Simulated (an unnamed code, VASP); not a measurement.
**ZrCl5: VASP beside the unnamed code**

INCAR

```
SYSTEM = ZrCl5
PREC = Accurate ; ENCUT = 600
EDIFF = 1E-6 ; ISMEAR = 0
SIGMA = 0.1 ; LREAL = .FALSE.
LASPH = .TRUE. ; NELM = 60
ALGO = Normal ; ISIF = 3
LWAVE = .FALSE. ; LCHARG = .FALSE.
GGA = PE ; IBRION = 2
NSW = 90 ; EDIFFG = -0.04
```

Contents of KPOINTS:

```
Automatic mesh
0
G
  6 6 2
  0 0 0
```

POSCAR

```
ZrCl5
1.0
    5.0438374200      0.0000000000      0.0000000000
   -2.5219187100      4.3680913400      0.0000000000
    0.0000000000      0.0000000000      8.8519119500
Zr Cl
1 5
Direct
    0.0000000000      0.0000000000      0.5000000000
    0.3333333300      0.6666666700      0.0000000000
    0.6666666700      0.3333333300      0.0000000000
    0.3333333300      0.6666666700      0.5000000000
    0.6666666700      0.3333333300      0.5000000000
    0.0000000000      0.0000000000      0.0000000000
```

Input for the unnamed code:

```yaml
crystal:
  lattice:
    - [5.04383742, 0.0, 0.0]
    - [-2.52191871, 4.36809134, 0.0]
    - [0.0, 0.0, 8.85191195]
  atoms:
    - { symbol: Zr, position: [0.0, 0.0, 0.5] }
    - { symbol: Cl, position: [0.33333333, 0.66666667, 0.0] }
    - { symbol: Cl, position: [0.66666667, 0.33333333, 0.0] }
    - { symbol: Cl, position: [0.33333333, 0.66666667, 0.5] }
    - { symbol: Cl, position: [0.66666667, 0.33333333, 0.5] }
    - { symbol: Cl, position: [0.0, 0.0, 0.0] }
basis:
  ecutwfc: 420
kpoints:
  mp_grid: { grid: [6, 6, 2] }
hamiltonian:
  xc: pbe
scf:
  occupations: { method: gaussian, width: 0.1 }
  lower_state_search: "off"
output:
  forces: true
  stress: true
  eigenvalues: true
relax:
  adjacent_minimum: "off"
  f_tol: 0.04
  max_steps: 70
  cell: { stress_tol: 0.4 }
```

Alike in both runs: task relaxation of cell and atoms; functional PBE; k mesh 6 × 6 × 2; occupations gaussian, width 0.1 eV; no spin polarisation.

|  | VASP | unnamed code |
| --- | --- | --- |
| version | VASP 6.6.1 | unnamed code |
| potentials or method | VASP PAW PBE potentials, release 64 (Zr_sv, Cl), cutoff 600 eV | scalar-relativistic, plane waves, PAW |
| valence electrons in the cell | 47 | 47 |

|  | VASP | unnamed code | unnamed code less VASP |
| --- | --- | --- | --- |
| gap on the k mesh at the Fermi level, each at its own relaxed structure (eV) | none | none | - |
| relaxed volume (Å³/atom) | 21.69 | 21.69 | +0.002 |
| relaxed length of the cell vector where the two differ most in proportion (Å) | 6.225 | 6.224 | -0.0016 |

A gap of «none» marks a metal or a gap that the smearing closes.

Noted on VASP's run: the volume moved by over 15 %.

How long it took:

- unnamed code: 32 s of wall time on 1 thread of an Intel Xeon Platinum 8581C (Emerald Rapids), started by `dft run input.yaml --threads 1 --pin off --max-ram 2560MiB --backend cpu --events-out ev --progress --plain --runs-dir out`.

Each run was timed once on a host shared with other jobs, which can slow it. The unnamed code's time covers its whole relaxation, of 9 steps. The unnamed code was a development build. These times show the scale of the cost.
